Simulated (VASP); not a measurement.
**TaAs: electric field gradients with PBE**

Crystal: TaAs.

```
Ta As
1.0
    -1.72181    1.72181    5.86794
     1.72181   -1.72181    5.86794
     1.72181    1.72181   -5.86794
Ta As
2 2
Direct
  0.49997 0.99997 0.50000
  0.74997 0.74997 0.00000
  0.08263 0.58263 0.50000
  0.33263 0.33263 0.00000
```

```yaml
Program: VASP 6.6.1
Task: electric field gradients
Functional: PBE
Potentials_or_basis: VASP PAW PBE potentials, release 64 (Ta_pv, As)
Cutoff: 400 eV
k_mesh: 14 × 14 × 14
Occupations: methfessel-paxton, width 0.1 eV
Spin: no spin polarisation
Dipole_correction: no
Further_INCAR_settings: ALGO = Normal; EDIFF = 1e-08; NBANDS = 24
```

```
Pressure                                : 2.6 GPa
Largest force                           : 0.025 eV/Å
Band gap on the k mesh                  : 0.04 eV (least direct gap 0.07 eV)
Largest electric field gradient by atom : Ta -22.0; As +19.9 V/Å²
```

Forces in eV/Å, atoms in the order of the input:
```
Ta   0.000  0.000  0.025
Ta   0.000  0.000  0.025
As   0.000  0.000 -0.025
As   0.000  0.000 -0.025
```

Stress tensor (GPa, compression positive):
```
2.94 0.00 0.00
0.00 2.94 0.00
0.00 0.00 1.78
```

Levels at points of the mesh, in eV from the valence-band top:
```tsv
k point	band 13	band 14	band 15	band 16	band 17	band 18	band 19	band 20
(0.00, 0.00, 0.00)	-2.32	-1.92	-1.60	-1.60	0.95	1.61	2.35	3.13
(0.50, 0.00, 0.00)	-2.40	-2.30	-1.55	-0.24	0.16	1.40	2.28	2.49
(0.50, 0.50, 0.00)	-3.18	-3.18	-1.10	-1.10	2.84	2.84	3.10	3.10
(0.50, 0.50, 0.50)	-2.77	-2.77	-0.89	-0.89	1.26	1.26	2.32	2.32
```

Electric field gradients, principal values (V/Å²):
```csv
atom,least,middle,greatest (by size)
1 Ta,9.337,12.677,-22.014
2 Ta,9.337,12.677,-22.014
3 As,-6.209,-13.732,19.941
4 As,-6.209,-13.732,19.941
```

Run time: 12 min on 1 thread of Intel Xeon 8259CL, with other jobs on the host, peak memory 0.44 GiB.

Caveat: without QUAD_EFG the Cq values of the log hold for a quadrupole moment of 1 mb, not for the nuclei; spin-orbit coupling is left out, which moves the levels of the heavy elements. A k mesh can miss the band edges.
